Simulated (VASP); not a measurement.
# BN: single point with PBE

Crystal: BN.

```
B N
1.0
    -2.55394    0.00000    0.00000
     1.27697   -2.21178    0.00000
    -2.23457    1.29013   12.68056
B N
6 6
Direct
  0.19973 0.80027 0.22904
  0.00530 0.99470 0.56237
  0.81087 0.18913 0.89571
  0.63028 0.36972 0.06237
  0.43585 0.56415 0.39571
  0.24142 0.75858 0.72904
  0.27254 0.72746 0.10423
  0.07811 0.92189 0.43756
  0.88367 0.11633 0.77089
  0.11979 0.88021 0.93756
  0.50866 0.49134 0.27089
  0.31422 0.68578 0.60423
```

This cell differs from its parent crystal: the part above a cut slid along it.

```
Program                : VASP 6.6.1
Task                   : single point
Functional             : PBE
Potentials or basis    : VASP PAW PBE potentials, release 64 (B, N)
Cutoff                 : 520 eV
k mesh                 : 10 × 10 × 2
Occupations            : gaussian, width 0.05 eV
Spin                   : no spin polarisation
Dipole correction      : no
Further INCAR settings : ALGO = Normal; EDIFF = 1e-06; NBANDS = 36
```

| Item | Value |
| --- | --- |
| Pressure | 0.3 GPa |
| Largest force | 1.527 eV/Å |
| Band gap on the k mesh | 2.71 eV (least direct gap 3.87 eV) |

Forces on the atoms (eV/Å):
```
B   -0.144  0.083  0.285
B    0.000  0.000  0.194
B   -0.476  0.275  0.045
B    0.760 -0.439  1.250
B   -0.013  0.007  0.195
B   -0.003  0.002  0.242
N   -0.585  0.338  0.109
N   -0.001  0.001 -0.195
N    0.040 -0.023 -0.486
N    0.448 -0.259 -1.263
N   -0.027  0.016 -0.170
N    0.002 -0.001 -0.206
```

Stress tensor (GPa, compression positive):
```
-1.21 -4.11 -1.33
-4.11 -5.96  0.77
-1.33  0.77  8.16
```

Levels at points of the mesh, in eV from the valence-band top:
```csv
k point,band 21,band 22,band 23,band 24,band 25,band 26,band 27,band 28
"(0.00, 0.00, 0.00)",-0.55,-0.17,-0.07,0.00,6.55,7.92,8.12,8.56
"(0.50, 0.00, 0.00)",-3.38,-3.07,-2.28,-1.17,2.71,6.34,6.47,6.72
"(0.50, 0.50, 0.00)",-3.28,-3.11,-2.28,-2.23,3.75,6.38,6.45,6.68
"(0.00, 0.00, 0.50)",-0.60,-0.54,-0.13,-0.10,6.59,7.97,8.08,8.49
"(0.50, 0.00, 0.50)",-3.66,-2.81,-2.36,-1.19,2.74,6.34,6.54,6.77
"(0.50, 0.50, 0.50)",-3.50,-2.70,-2.35,-2.21,3.74,6.36,6.53,6.74
```

It took 2.3 min on 1 thread of Intel(R) Xeon(R) Platinum 8124M CPU @ 3.00GHz (Skylake/Cascade Lake), on a shared host, peak memory 0.25 GiB.

Caveat: the cell differs from its parent crystal (the part above a cut slid along it); the stress differs along the axes, from -6 to 8 GPa; forces of over 1 eV/Å act on the atoms, so gaps and moduli don't describe the material at rest. A k mesh can miss the band edges.
